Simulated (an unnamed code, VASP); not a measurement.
## One calculation of Be3Te4, two programs

```
Be Te
1.0
     1.93009    1.11434   12.90889
    -1.93009    1.11434   12.90889
     0.00000   -2.22867   12.90889
Be Te
3 4
Direct
  0.23314 0.23314 0.23314
  0.76686 0.76686 0.76686
  0.00000 0.00000 0.00000
  0.12294 0.12294 0.12294
  0.87706 0.87706 0.87706
  0.29634 0.29634 0.29634
  0.70366 0.70366 0.70366
```

Change from the starting cell: species swapped into the Al4C3 type (R-3m, No. 166).

Alike in both runs: functional PBE; k mesh 5 × 5 × 5; occupations gaussian, width 0.2 eV; no spin polarisation.

The unnamed code relaxed the structure, and its values are those at the end. VASP's run is a single point on that final structure, the one shown.

|  | VASP | unnamed code |
| --- | --- | --- |
| version | VASP 6.6.1 | unnamed code |
| potentials or method | VASP PAW PBE potentials, release 64 (Be, Te) | scalar-relativistic, plane waves, PAW |
| plane-wave cutoff (eV) | 500 | 420 |
| valence electrons in the cell | 30 | 70 |

|  | VASP | unnamed code | unnamed code less VASP |
| --- | --- | --- | --- |
| gap on the k mesh at the Fermi level (eV) | none | none | - |
| pressure (GPa) | 0.1 | 0.1 | -0.08 |
| rms of the force components (eV/Å) | 0.021 | 0.020 | -0.0011 |

A gap of «none» marks a metal or a gap that the smearing closes. VASP's potentials hold 30 valence electrons a cell and the unnamed code's 70, so a difference there can come from the potentials and not from the codes.

The k mesh is coarse, so the values compare programs but aren't converged. Neither program's run includes spin-orbit coupling.

Cost of the runs:

- unnamed code: 72 s of wall time on 1 thread of an AMD EPYC 7R43 (Zen 3), started by `dft run input.yaml --threads 1 --pin off --max-ram 2560MiB --backend cpu --events-out ev --progress --plain --runs-dir out`.

Each run was timed once on a host shared with other jobs, which can slow it. The unnamed code's time covers its whole relaxation, of 12 steps. The unnamed code was a development build. These times show the scale of the cost.
